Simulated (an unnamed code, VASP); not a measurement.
## Te2Mo2Pt in VASP and in the unnamed code

Contents of INCAR:

```
SYSTEM = Te2Mo2Pt
  PREC = Accurate
  ENCUT = 600
  EDIFF = 1E-6
  ISMEAR = 0
  SIGMA = 0.2
  LREAL = .FALSE.
  LASPH = .TRUE.
  NELM = 80
  ALGO = Fast
  ISIF = 3
  LWAVE = .FALSE.
  LCHARG = .FALSE.
  GGA = PE
  IBRION = 2
  NSW = 36
  EDIFFG = -0.08
```

KPOINTS

```
Automatic mesh
0
G
  6 6 2
  0 0 0
```

POSCAR

```
Te2Mo2Pt
1.0
    3.3000000000      0.0000000000      0.0000000000
   -1.6500000000      2.8578838300      0.0000000000
    0.0000000000      0.0000000000     12.2500000000
Te Mo Pt
2 2 1
Direct
    0.6666666700      0.3333333300      0.3270000000
    0.3333333300      0.6666666700      0.6730000000
    0.3333333300      0.6666666700      0.1680000000
    0.6666666700      0.3333333300      0.8320000000
    0.0000000000      0.0000000000      0.0000000000
```

Input for the unnamed code:

```yaml
crystal:
  lattice:
    - [3.3, 0.0, 0.0]
    - [-1.65, 2.85788383, 0.0]
    - [0.0, 0.0, 12.25]
  atoms:
    - { symbol: Te, position: [0.66666667, 0.33333333, 0.327] }
    - { symbol: Te, position: [0.33333333, 0.66666667, 0.673] }
    - { symbol: Mo, position: [0.33333333, 0.66666667, 0.168] }
    - { symbol: Mo, position: [0.66666667, 0.33333333, 0.832] }
    - { symbol: Pt, position: [0.0, 0.0, 0.0] }
basis:
  ecutwfc: 420
kpoints:
  mp_grid: { grid: [6, 6, 2] }
hamiltonian:
  xc: pbe
scf:
  occupations: { method: gaussian, width: 0.2 }
  lower_state_search: "off"
output:
  forces: true
  stress: true
  eigenvalues: true
relax:
  adjacent_minimum: "off"
  f_tol: 0.08
  max_steps: 16
  cell: { stress_tol: 0.8 }
```

Alike in both runs: task relaxation of cell and atoms; functional PBE; k mesh 6 × 6 × 2; occupations gaussian, width 0.2 eV; no spin polarisation.

|  | VASP | unnamed code |
| --- | --- | --- |
| version | VASP 6.6.1 | unnamed code |
| potentials or method | VASP PAW PBE potentials, release 64 (Te, Mo_sv, Pt) | scalar-relativistic, plane waves, PAW |
| plane-wave cutoff (eV) | 600 | 420 |
| valence electrons in the cell | 50 | 78 |

```csv
,VASP,unnamed code,unnamed code less VASP
"gap on the k mesh at the Fermi level, each at its own relaxed structure (eV)",none,none,-
relaxed volume (Å³/atom),22.23,21.91,-0.312
relaxed length of the cell vector where the two differ most in proportion (Å),12.488,12.337,-0.1511
```

A gap of «none» marks a metal or a gap that the smearing closes. VASP's potentials hold 50 valence electrons a cell and the unnamed code's 78, so a difference there can come from the potentials and not from the codes.

The k mesh is coarse, so the values compare programs but aren't converged. Neither program's run includes spin-orbit coupling.

Run times:

- unnamed code: 12 s of wall time on 1 thread of an Intel Xeon 6975P-C (Granite Rapids), started by `dft run input.yaml --threads 1 --pin off --max-ram 2560MiB --backend cpu --events-out ev --progress --plain --runs-dir out`.

Each run was timed once on a host shared with other jobs, which can slow it. The unnamed code's time covers its whole relaxation, of 5 steps. The unnamed code was a development build.
